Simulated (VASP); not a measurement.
A run of VASP 6.6.1 is set up as follows.

File INCAR:

```
PREC = Accurate
ENCUT = 520
EDIFF = 1E-8
ISMEAR = -1
SIGMA = 0.03
LREAL = False
LASPH = True
NELM = 100
ALGO = Normal
ISIF = 2
LWAVE = False
LCHARG = False
GGA = PE
LEFG = True
NBANDS = 14
```

KPOINTS

```
Automatic mesh
0
Gamma
  10 10 10
```

The input POSCAR:

```
Na
1.0
    0.0000000000      3.7619554434      3.7619554434
    3.7619554434      0.0000000000      3.7619554434
    3.7619554434      3.7619554434      0.0000000000
Na
2
Direct
    0.0000000000      0.0000000000      0.0000000000
    0.2500000000      0.2500000000      0.2500000000
```

Potentials or basis: VASP PAW PBE potentials, release 64 (Na_pv).

Command:

```console
$ cat potpaw_PBE.64/Na_pv/POTCAR > POTCAR
$ mpirun -np 1 vasp_std > vasp.out
```

Problem. Estimate the band gap on the k mesh.

Solution. Zero (bands 7 and 8 overlap by 0.68 eV).

Problem. What does it give for the pressure?

Solution. 0.1 GPa.

The VASP run behind this (2 atoms in its input) took 44 s of wall time on one MPI rank of virtual AMD Turin. The host was shared with other jobs.
